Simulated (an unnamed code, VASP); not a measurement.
Two plane-wave programs on CuAu

Contents of INCAR:

```
SYSTEM = CuAu
  PREC = Accurate
  ENCUT = 610
  EDIFF = 1E-8
  ISMEAR = -1
  SIGMA = 0.05
  LREAL = .False.
  LASPH = .True.
  NELM = 120
  ALGO = Normal
  ISIF = 2
  LWAVE = .False.
  LCHARG = .False.
  GGA = PS
  LEFG = .True.
  NBANDS = 26
  GGA_COMPAT = .False.
```

KPOINTS

```
Automatic mesh
0
Gamma
  13 13 10
  0 0 0
```

POSCAR

```
CuAu
1.0
    2.8185435868      0.0000000000      0.0000000000
    0.0000000000      2.8185435868      0.0000000000
    0.0000000000      0.0000000000      3.6943053441
Cu Au
1 1
Direct
    0.5000000000      0.5000000000      0.5000000000
    0.0000000000      0.0000000000      0.0000000000
```

Input for the unnamed code:

```yaml
crystal:
  lattice:
    - [2.8185435868, 0.0, 0.0]
    - [0.0, 2.8185435868, 0.0]
    - [0.0, 0.0, 3.6943053441]
  atoms:
    - { symbol: Cu, position: [0.5, 0.5, 0.5] }
    - { symbol: Au, position: [0.0, 0.0, 0.0] }
kpoints:
  mp_grid: { grid: [13, 13, 10] }
scf:
  occupations: { method: fermi_dirac, width: 0.05 }
hamiltonian:
  xc: pbesol
  pseudopotentials: { kind: paw }
output:
  forces: true
  stress: true
  eigenvalues: true
  efg: { contact_densities: true }
```

Change from the starting cell: volume scaled by 1.02, PAW files.

Alike in both runs: task electric field gradients; functional PBEsol; k mesh 13 × 13 × 10; occupations fermi-dirac, width 0.05 eV; no spin polarisation.

```csv
,VASP,unnamed code
version,VASP 6.6.1,unnamed code
potentials or method,"VASP PAW PBE potentials, release 64 (Cu_sv_GW, Au_sv_GW)","PAW with the unnamed code's default frozen-core files, scalar-relativistic"
plane-wave cutoff (eV),610,420
valence electrons in the cell,38,38
```

VASP gave:

| Property | Result |
| --- | --- |
| size of Vzz on the site where it differs most (V/Å²) | 62.2 |

Question: Which values does the unnamed code return?

Answer: Size of Vzz on the site where it differs most (V/Å²): 49.5.

VASP's potentials were made for PBE, not for PBEsol.

Spin-orbit coupling is off throughout.

Cost of the runs:

- unnamed code: 6.2 s of wall time on 1 thread of an Arm Neoverse V2, started by `dft run input.yaml --threads 1 --pin off --max-ram 3072MiB --backend cpu --events-out ev --progress --plain --runs-dir out`.

Each run was timed once on a host shared with other jobs, which can slow it. A run may also have computed things that aren't shown. The unnamed code was a development build. These times show the scale of the cost.
